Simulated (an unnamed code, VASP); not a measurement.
## Na3I2: VASP beside the unnamed code

```
CELL_PARAMETERS angstrom
3.62203 2.09118 6.59263
-3.62203 2.09118 6.59263
0.00000 -4.18236 6.59263
ATOMIC_POSITIONS crystal
Na 0.05625 0.44375 0.75000
Na 0.75000 0.05625 0.44375
Na 0.44375 0.75000 0.05625
Na 0.94375 0.55625 0.25000
Na 0.25000 0.94375 0.55625
Na 0.55625 0.25000 0.94375
I 0.85218 0.85218 0.85218
I 0.64782 0.64782 0.64782
I 0.14782 0.14782 0.14782
I 0.35218 0.35218 0.35218
```

Alike in both runs: task relaxation of cell and atoms; functional PBE; k mesh 3 × 3 × 3; occupations gaussian, width 0.1 eV; no spin polarisation.

```csv
,VASP,unnamed code
version,VASP 6.6.1,unnamed code
potentials or method,"VASP PAW PBE potentials, release 64 (Na_pv, I)","scalar-relativistic, plane waves, PAW"
plane-wave cutoff (eV),500,420
valence electrons in the cell,70,122
```

VASP gave:

```
gap on the k mesh at the Fermi level, each at its own relaxed structure (eV)  : 0.21
relaxed volume (Å³/atom)                                                      : 43.09
relaxed length of the cell vector where the two differ most in proportion (Å) : 8.798
```

**Question.** Estimate the unnamed code's values.

**Answer.** gap on the k mesh at the Fermi level, each at its own relaxed structure (eV): 0.14; relaxed volume (Å³/atom): 42.79; relaxed length of the cell vector where the two differ most in proportion (Å): 8.853.

VASP's potentials hold 70 valence electrons a cell and the unnamed code's 122, so a difference there can come from the potentials and not from the codes.

Spin-orbit coupling is off throughout. Noted on VASP's run: the volume moved by over 15 %.

How long it took:

|  | VASP | unnamed code |
| --- | --- | --- |
| wall time | not given | 174 s |
| run on | 1 core | 1 thread |
| processor | Intel Xeon 6975P-C (Granite Rapids) | Intel Xeon Platinum 8259CL (Skylake/Cascade Lake) |
| launch command | `mpirun -np 1 vasp_std > vasp.out` | `dft run input.yaml --threads 1 --pin off --max-ram 2560MiB --backend cpu --events-out ev --progress --plain --runs-dir out` |

Each time is that of a single run on a host shared with other jobs, which can slow it. The unnamed code's time covers its whole relaxation, of 7 steps. The unnamed code was a development build. These times show the scale of the cost.
